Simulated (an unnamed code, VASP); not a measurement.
# One calculation of Mg2ZnO3, two programs

The input INCAR:

```
SYSTEM = Mg2ZnO3
PREC     = Accurate       ! precision mode
ENCUT    = 520            ! plane-wave cutoff, eV
EDIFF    = 1E-6           ! SCF threshold, eV
ISMEAR   = 0              ! smearing method
SIGMA    = 0.01           ! smearing width, eV
LREAL    = .False.        ! projectors in reciprocal space
LASPH    = .True.         ! aspherical terms in the spheres
NELM     = 150            ! most SCF steps
ALGO     = Normal         ! electronic algorithm
ISIF     = 2              ! what is computed and relaxed
LWAVE    = .False.        ! write WAVECAR
LCHARG   = .False.        ! write CHGCAR
LDAU     = .True.         ! DFT+U
LDAUTYPE = 2            
LDAUL    = -1 2 -1        ! shell
LDAUU    = 0 7 0          ! U, eV
LDAUJ    = 0 0 0        
LDAUPRINT= 1            
GGA      = PS             ! functional
NBANDS   = 26             ! bands
```

KPOINTS

```
regular mesh
0
Gamma
  12 12 4
  0 0 0
```

File POSCAR:

```
Mg2ZnO3
1.0
    3.0329990000      0.0000000000      0.0000000000
   -1.5164990000      2.6266540000      0.0000000000
    0.0000000000      0.0000000000      7.4033160000
Mg Zn O
2 1 3
Direct
    0.3333333333      0.6666666667      0.6658000000
    0.6666666667      0.3333333333      0.3342000000
    0.0000000000      0.0000000000      0.0000000000
    0.3333333333      0.6666666667      0.1726190000
    0.6666666667      0.3333333333      0.8273810000
    0.0000000000      0.0000000000      0.5000000000
```

Input for the unnamed code:

```yaml
crystal:
  lattice:
    - [3.032999, 0.0, 0.0]
    - [-1.516499, 2.626654, 0.0]
    - [0.0, 0.0, 7.403316]
  atoms:
    - { symbol: Mg, position: [0.3333333333333333, 0.6666666666666666, 0.6658] }
    - { symbol: Mg, position: [0.6666666666666666, 0.3333333333333333, 0.3342] }
    - { symbol: Zn, position: [0.0, 0.0, 0.0] }
    - { symbol: O, position: [0.3333333333333333, 0.6666666666666666, 0.172619] }
    - { symbol: O, position: [0.6666666666666666, 0.3333333333333333, 0.827381] }
    - { symbol: O, position: [0.0, 0.0, 0.5] }
basis:
  ecutwfc: 550.0
kpoints:
  mp_grid:
    grid: [12, 12, 4]
hamiltonian:
  xc: pbesol
  hubbard:
    - { species: Zn, l: d, u_eff: 7.0 }
scf:
  convergence:
    dr2_threshold: 1.0e-09
  occupations:
    method: gaussian
    width: 0.01
output:
  eigenvalues: true
```

Alike in both runs: task single point; functional PBEsol; k mesh 12 × 12 × 4; occupations gaussian, width 0.01 eV; no spin polarisation; Hubbard terms Zn d U = 7.0 eV.

|  | VASP | unnamed code |
| --- | --- | --- |
| version | VASP 6.6.1 | unnamed code |
| potentials or method | VASP PAW PBE potentials, release 64 (Mg, Zn, O), cutoff 520 eV | plane waves, PAW |
| valence electrons in the cell | 34 | 50 |

The unnamed code gave:

* gap on the k mesh at the Fermi level (eV): 3.02

What did VASP give for the same quantities?

gap on the k mesh at the Fermi level (eV): 3.15.

VASP's potentials were made for PBE, not for PBEsol. The programs project onto different local orbitals, so the same U acts differently, and such runs can settle in different states. VASP's potentials hold 34 valence electrons a cell and the unnamed code's 50, so a difference there can come from the potentials and not from the codes.
